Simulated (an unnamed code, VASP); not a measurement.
**One calculation of NaTa3O2, two programs**

```
Na Ta O
1.0
     4.98956    0.00000    0.00000
    -2.49478    4.32109    0.00000
     0.00000    0.00000    4.34642
Na Ta O
1 3 2
Direct
  0.00000 0.00000 0.50000
  0.00000 0.00000 0.00000
  0.33333 0.66667 0.00000
  0.66667 0.33333 0.00000
  0.33333 0.66667 0.50000
  0.66667 0.33333 0.50000
```

Alike in both runs: functional PBE; k mesh 4 × 4 × 3; occupations gaussian, width 0.2 eV; no spin polarisation.

The unnamed code relaxed the structure, and its values are those at the end. VASP's run is a single point on that final structure, the one shown.

|  | VASP | unnamed code |
| --- | --- | --- |
| version | VASP 6.6.1 | unnamed code |
| potentials or method | VASP PAW PBE potentials, release 64 (Na_pv, Ta_pv, O) | scalar-relativistic, plane waves, PAW |
| plane-wave cutoff (eV) | 600 | 420 |
| valence electrons in the cell | 52 | 60 |

```tsv
	VASP	unnamed code	unnamed code less VASP
gap on the k mesh at the Fermi level (eV)	none	none	-
pressure (GPa)	0.5	0.3	-0.26
```

A gap of «none» marks a metal or a gap that the smearing closes. With one functional, cell and mesh, what is left measures potentials, basis and numerics. VASP's potentials hold 52 valence electrons a cell and the unnamed code's 60, so a difference there can come from the potentials and not from the codes.

The k mesh is coarse, so the values compare programs but aren't converged. Neither program's run includes spin-orbit coupling.

How long it took:

|  | unnamed code | VASP |
| --- | --- | --- |
| wall time | 29 s | not given |
| run on | 1 thread | 1 core |
| processor | Intel Xeon at 2.5 GHz (Skylake/Cascade Lake) | Intel Xeon 8259CL |
| launch command | `dft run input.yaml --threads 1 --pin off --max-ram 2560MiB --backend cpu --events-out ev --progress --plain --runs-dir out` | `mpirun -np 1 vasp_std > vasp.out` |

Each time is that of a single run on a shared host, so it is rough. The unnamed code's time covers its whole relaxation, of 6 steps. The unnamed code was a development build. These times show the scale of the cost.
